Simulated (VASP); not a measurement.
Input of a VASP 6.6.1 run:

The input INCAR:

```
PREC = Accurate
ENCUT = 600
EDIFF = 1E-6
ISMEAR = 0
SIGMA = 0.1
LREAL = F
LASPH = T
NELM = 80
ALGO = Normal
ISIF = 3
LWAVE = F
LCHARG = F
GGA = PE
IBRION = 2
NSW = 90
EDIFFG = -0.04
```

Contents of KPOINTS:

```
Automatic mesh
0
Gamma
  8 6 4
```

Contents of POSCAR:

```
Li
1.0
    2.4321731100      0.0000000000      0.0000000000
    0.0000000000      2.6960775000      0.0000000000
    0.0000000000      0.0000000000      4.9406467200
Li
1
Direct
    0.0000000000      0.0000000000      0.5000000000
```

Potentials or basis: VASP PAW PBE potentials, release 64 (Li_sv).

Launch:

```console
$ cat potpaw_PBE.64/Li_sv/POTCAR > POTCAR
$ mpirun -np 1 vasp_std > vasp.out
```

Predict the space group after relaxing (to 0.1 Å).

Pm-3m (No. 221).

What does it give for the band gap on the k mesh?

Zero (an odd number of electrons rules out a gap without spin polarisation).

Estimate the relaxed cell.

a = 2.749 Å, b = 2.718 Å, c = 2.741 Å, α = 90.00°, β = 90.00°, γ = 90.00°.

What does it give for the relaxed volume?

20.48 Å³/atom.

Stress tensor (GPa, compression positive):
```
-0.08  0.00  0.00
 0.00 -0.03  0.00
 0.00  0.00 -0.27
```

Caveat: the k points lie up to 0.57 Å⁻¹ apart in the final cell, too coarse for converged energies and pressures of a metal; the cutoff is under 1.25 times the usual one of these potentials, so pressure, stress and relaxed cells hold a basis-set (Pulay) error; the volume moved by over 15 % at a fixed basis, so the end points are rough.

The PBE cell relaxation behind this took 58 s on one MPI rank of Intel Xeon Platinum 8559C (Emerald Rapids). The host was shared with other jobs, which can slow a run.
